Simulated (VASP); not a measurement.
# TiO2 (P4_2/mnm) in VASP: notebook, part 2 of 2

VASP 6.6.1. The steps go on from the part before.

**3. Single point, r2SCAN+rVV10**

The input, POSCAR:

```
TiO2
1.0
    4.5840652953      0.0000000000      0.0000000000
    0.0000000000      4.5840652953      0.0000000000
    0.0000000000      0.0000000000      2.9513305177
Ti O
2 4
Direct
    0.0000000000      0.0000000000      0.0000000000
    0.5000000000      0.5000000000      0.5000000000
    0.3043112887      0.3043112887      0.0000000000
    0.6956887113      0.6956887113      0.0000000000
    0.1956887113      0.8043112887      0.5000000000
    0.8043112887      0.1956887113      0.5000000000
```

The input, INCAR.step1:

```
ALGO = Normal
EDIFF = 1E-5
ENCUT = 660
GGA = PE
GGA_COMPAT = False
ISMEAR = 0
LASPH = True
LCHARG = False
LREAL = False
LWAVE = True
NBANDS = 33
NELM = 120
PREC = Accurate
SIGMA = 0.02
```

The input, INCAR.step2:

```
ALGO = Normal
BPARAM = 11.95
CPARAM = 0.0093
EDIFF = 1E-6
ENCUT = 660
GGA_COMPAT = False
ISIF = 2
ISMEAR = 0
ISTART = 1
IVDW_NL = 2
LASPH = True
LCHARG = True
LELF = True
LMIXTAU = True
LREAL = False
LUSE_VDW = True
LVHAR = True
LWAVE = False
METAGGA = R2SCAN
NBANDS = 33
NELM = 120
PREC = Accurate
SIGMA = 0.02
```

The input, KPOINTS:

```
k-points
0
Gamma
  6 6 10
```

Potentials or basis: VASP PAW PBE potentials, release 64 (Ti_sv, O).

On the command line:

```
cat potpaw_PBE.64/Ti_sv/POTCAR potpaw_PBE.64/O/POTCAR > POTCAR
cp INCAR.step1 INCAR
mpirun -np 1 vasp_std > vasp.out
cp INCAR.step2 INCAR
mpirun -np 1 vasp_std > vasp.out
```

OUTCAR:

```text
BPARAM = 11.95
   EDIFF = 1E-6
   ENCUT = 660
   ISIF = 2
   ISMEAR = 0
   ISTART = 1
   IVDW_NL = 2
   LASPH = True
   LREAL = False
   METAGGA = R2SCAN
   NELM = 120
   PREC = Accurate

 ion  position               nearest neighbor table
   1  0.000  0.000  0.000-   5 1.95   6 1.95   5 1.95   6 1.95   3 1.97   4 1.97
   2  0.500  0.500  0.500-   3 1.95   4 1.95   3 1.95   4 1.95   5 1.97   6 1.97
   3  0.304  0.304  0.000-   2 1.95   2 1.95   1 1.97
   4  0.696  0.696  0.000-   2 1.95   2 1.95   1 1.97
   5  0.196  0.804  0.500-   1 1.95   1 1.95   2 1.97
   6  0.804  0.196  0.500-   1 1.95   1 1.95   2 1.97

  LATTYP: Found a simple tetragonal cell.
 ALAT       =     4.5840652953
 C/A-ratio  =     0.6438238392

  Lattice vectors:

 A1 = (   4.5840652953,   0.0000000000,   0.0000000000)
 A2 = (   0.0000000000,   4.5840652953,   0.0000000000)
 A3 = (   0.0000000000,   0.0000000000,   2.9513305177)

Analysis of symmetry for initial positions (statically):
=====================================================================
 Subroutine PRICEL returns:
 Original cell was already a primitive cell.

 Routine SETGRP: Setting up the symmetry group for a
 simple tetragonal supercell.

 Subroutine GETGRP returns: Found 16 space group operations
 (whereof  8 operations were pure point group operations)
 out of a pool of 16 trial point group operations.

The static configuration has the point symmetry D_2h.
 The point group associated with its full space group is D_4h.

Analysis of symmetry for dynamics (positions and initial velocities):
=====================================================================
 Subroutine PRICEL returns:
 Original cell was already a primitive cell.

 Routine SETGRP: Setting up the symmetry group for a
 simple tetragonal supercell.

 Subroutine GETGRP returns: Found 16 space group operations
 (whereof  8 operations were pure point group operations)
 out of a pool of 16 trial point group operations.

The dynamic configuration has the point symmetry D_2h.
 The point group associated with its full space group is D_4h.

 Subroutine INISYM returns: Found 16 space group operations
 (whereof  8 operations are pure point group operations),
 and found     1 'primitive' translations

----------------------------------------------------------------------------------------

                                     Primitive cell

  volume of cell :      62.0182

  direct lattice vectors                    reciprocal lattice vectors
     4.584065295  0.000000000  0.000000000     0.218146980  0.000000000  0.000000000
     0.000000000  4.584065295  0.000000000     0.000000000  0.218146980  0.000000000
     0.000000000  0.000000000  2.951330518     0.000000000  0.000000000  0.338830231

  length of vectors
     4.584065295  4.584065295  2.951330518     0.218146980  0.218146980  0.338830231

  position of ions in fractional coordinates (direct lattice)
     0.000000000  0.000000000  0.000000000
     0.500000000  0.500000000  0.500000000
     0.304311289  0.304311289  0.000000000
     0.695688711  0.695688711  0.000000000
     0.195688711  0.804311289  0.500000000
[... 39 lines left out ...]
  0.000000  0.000000  0.000000      1.000000
  0.166667  0.000000  0.000000      4.000000
  0.333333  0.000000  0.000000      4.000000
  0.500000  0.000000  0.000000      2.000000
  0.166667  0.166667  0.000000      4.000000
  0.333333  0.166667  0.000000      8.000000
[... 16 lines left out ...]
  0.333333  0.000000  0.200000      8.000000
  0.500000  0.000000  0.200000      4.000000
 [... further k-points ...]
   k-points           NKPTS =     60   k-points in BZ     NKDIM =     60   number of bands    NBANDS=     33
   number of dos      NEDOS =    301   number of ions     NIONS =      6
   total plane-waves  NPLWV =  44800
   dimension x,y,z NGX =    40 NGY =   40 NGZ =   28
   dimension x,y,z NGXF=    80 NGYF=   80 NGZF=   56
   ions per type =               2   4
   NGX,Y,Z   is equivalent  to a cutoff of  14.51, 14.51, 15.77 a.u.
   NGXF,Y,Z  is equivalent  to a cutoff of  29.01, 29.01, 31.54 a.u.
 SYSTEM =  unknown system
   PREC   = accura    normal or accurate (medium, high low for compatibility)
   ISTART =      1    job   : 0-new  1-cont  2-samecut
   ICHARG =      0    charge: 1-file 2-atom 10-const
   ISPIN  =      1    spin polarized calculation?
   LNONCOLLINEAR =      F non collinear calculations
   LSORBIT =      F    spin-orbit coupling
   LASPH  =      T    aspherical Exc in radial PAW
   ENCUT  =  660.0 eV  48.51 Ry    6.96 a.u.   9.60  9.60  6.18*2*pi/ulx,y,z
   NELM   =    120;   NELMIN=  2; NELMDL=  0     # of ELM steps
   EDIFF  = 0.1E-05   stopping-criterion for ELM
   LREAL  =      F    real-space projection
   EDIFFG = 0.1E-04   stopping-criterion for IOM
   NSW    =      0    number of steps for IOM
   IBRION =     -1    ionic relax: 0-MD 1-quasi-New 2-CG
   NFREE  =      0    steps in history (QN), initial steepest desc. (CG)
   ISIF   =      2    stress and relaxation
   ISYM   =      2    0-nonsym 1-usesym 2-fastsym
   POTIM  = 0.5000    time-step for ionic-motion
   TEBEG  =    0.0;   TEEND  =   0.0 temperature during run
   PSTRESS=    0.0 pullay stress
   NELECT =      48.0000    total number of electrons
   NUPDOWN=      -1.0000    fix difference up-down
   EMIN   =  10.00;   EMAX   =-10.00  energy-range for DOS
   EFERMI =   0.00;   METHOD = LEGACY
   ISMEAR =     0;   SIGMA  =   0.02  broadening in eV -4-tet -1-fermi 0-gaus
   EFERMI_NEDOS =   21; number of points for ismear=-14 and -15
   IALGO  =     38    algorithm
   IMIX   =      4    mixing-type and parameters
     AMIX     =   0.40;   BMIX     =  1.00
     AMIX_MAG =   1.60;   BMIX_MAG =  1.00
  volume/ion in A,a.u.               =      10.34        69.75
  Fermi-wavevector in a.u.,A,eV,Ry     =   1.503080  2.840409 30.738956  2.259249
  Thomas-Fermi vector in A             =   2.614237
   LORBIT       =      0    0 simple, 1 ext, 2 COOP (PROOUT), +10 PAW based schemes
   METAGGA = R2SCAN    functional components
   LHFCALC =     F    Hartree Fock is set to
   AEXX    =    0.0000 exact exchange contribution
   IVDW_NL    =     2    kernel type
   BPARAM     =11.9500
   IVDW    =     0    specifies the selected vdW correction
   LEPSILON=     F    determine dielectric tensor
   LRPA    =     F    only Hartree local field effects (RPA)
 non-spin polarized calculation
 Gauss-broadening in eV      SIGMA  =   0.02
  energy-cutoff  :      660.00
  volume of cell :       62.02
 maximum number of plane-waves:      2432
 NGX is ok and might be reduce to    40
   NGX = 19   NGY = 19   NGZ = 13

 number of electron      48.0000002 magnetization

 Free energy of the ion-electron system (eV)
  ---------------------------------------------------
  ext. energy  EPLUGINS =         0.00000000
  ---------------------------------------------------
  free energy    TOTEN  =       -68.59483106 eV

  energy without entropy =      -68.59483106  energy(sigma->0) =      -68.59483106

 E-fermi :   4.8233     XC(G=0): -12.2561

 val. band max:        4.6107592398   @ k =   0.0000   0.0000   0.0000
 cond. band min:       6.8400651059   @ k =   0.0000   0.0000   0.0000
 fundamental gap:      2.2293058661
 Fermi energy:         4.8233403146

 k-point     1 :       0.0000    0.0000    0.0000
  band No.  band energies     occupation
      1     -54.5060      2.00000
      2     -54.4874      2.00000
      3     -29.7826      2.00000
      4     -29.7826      2.00000
      5     -29.5994      2.00000
      6     -29.5994      2.00000
[... 853 lines left out ...]
     32      10.3129      0.00000
     33      11.5500      0.00000

 [... further k-points ...]

------------------------ aborting loop because EDIFF is reached ----------------------------------------

  FORCE on cell =-STRESS in cart. coord.  units (eV):
  Direction    XX          YY          ZZ          XY          YZ          ZX
  --------------------------------------------------------------------------------------
  -------------------------------------------------------------------------------------
  Total        0.3159795      0.3159795      0.5796705      0.0000000      0.0000000      0.0000000
  in kB        8.1630052      8.1630052     14.9751895      0.0000000      0.0000000      0.0000000
  external PRESSURE =      10.4337333 kB  Pullay stress =       0.0000000 kB

 VOLUME and BASIS-vectors are now :
 -----------------------------------------------------------------------------
  energy-cutoff  :      660.00
  volume of cell :       62.02
      direct lattice vectors                 reciprocal lattice vectors
     4.584065295  0.000000000  0.000000000     0.218146980  0.000000000  0.000000000
     0.000000000  4.584065295  0.000000000     0.000000000  0.218146980  0.000000000
     0.000000000  0.000000000  2.951330518     0.000000000  0.000000000  0.338830231

 POSITION                                       TOTAL-FORCE (eV/Angst)
 -----------------------------------------------------------------------------------
      0.00000      0.00000      0.00000         0.000000     -0.000000      0.000000
      2.29203      2.29203      1.47567         0.000000     -0.000000      0.000000
      1.39498      1.39498      0.00000        -0.020961     -0.020961     -0.000000
      3.18908      3.18908      0.00000         0.020961      0.020961      0.000000
      0.89705      3.68702      1.47567         0.020961     -0.020961      0.000000
      3.68702      0.89705      1.47567        -0.020961      0.020961      0.000000
 -----------------------------------------------------------------------------------
    total drift:                                0.000000      0.000000     -0.000000

  FREE ENERGIE OF THE ION-ELECTRON SYSTEM (eV)
  ---------------------------------------------------
  free  energy   TOTEN  =       -68.5948310617 eV

  energy  without entropy=      -68.5948310617  energy(sigma->0) =      -68.59483106
```

It took 15 min on 1 thread of Oxide Virtual Turin-like, shared host; peak memory 0.44 GiB.

What came out:

```yaml
Free_energy: -68.5948 eV
Pressure: 1.0 GPa
Largest_force: 0.030 eV/Å
Band_gap_on_the_k_mesh: 2.23 eV
```

Forces on the atoms (eV/Å):
```
Ti   0.000  0.000  0.000
Ti   0.000  0.000  0.000
O   -0.021 -0.021  0.000
O    0.021  0.021  0.000
O    0.021 -0.021  0.000
O   -0.021  0.021  0.000
```

Caveat: the PAW data sets were made with another functional, which shifts forces and pressure a little. A k mesh can miss the band edges.
